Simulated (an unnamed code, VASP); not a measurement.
One calculation of Si5Mo, two programs

```xyz
6
Lattice="8.3572 0.0000 0.0000 -4.1786 7.2376 0.0000 0.0000 0.0000 2.3359" Properties=species:S:1:pos:R:3 pbc="T T T"
Si    4.1786    0.0000    0.0000
Si   -2.0893    3.6188    0.0000
Si    2.0893    3.6188    0.0000
Si    0.0000    4.8251    0.0000
Si    4.1786    2.4125    0.0000
Mo    0.0000    0.0000    1.1679
```

Alike in both runs: task relaxation of cell and atoms; functional PBE; k mesh 3 × 3 × 8; occupations gaussian, width 0.1 eV; no spin polarisation.

```csv
,VASP,unnamed code
version,VASP 6.6.1,unnamed code
potentials or method,"VASP PAW PBE potentials, release 64 (Si, Mo_sv)","scalar-relativistic, plane waves, PAW"
plane-wave cutoff (eV),600,420
valence electrons in the cell,34,34
```

|  | VASP | unnamed code | unnamed code less VASP |
| --- | --- | --- | --- |
| gap on the k mesh at the Fermi level, each at its own relaxed structure (eV) | none | none | - |
| relaxed volume (Å³/atom) | 23.36 | 23.29 | -0.072 |
| relaxed length of the cell vector where the two differ most in proportion (Å) | 8.212 | 8.203 | -0.0086 |

A gap of «none» marks a metal or a gap that the smearing closes.

Cost of the runs:

|  | VASP | unnamed code |
| --- | --- | --- |
| wall time | not given | 17 s |
| run on | 1 core | 1 thread |
| processor | Intel Xeon 8259CL | Intel Xeon at 2.7 GHz |
| launch command | `mpirun -np 1 vasp_std > vasp.out` | `dft run input.yaml --threads 1 --pin off --max-ram 2560MiB --backend cpu --events-out ev --progress --plain --runs-dir out` |

Each time is that of a single run on a shared host, so it is rough. The unnamed code's time covers its whole relaxation, of 4 steps. The unnamed code was a development build. These times show the scale of the cost.
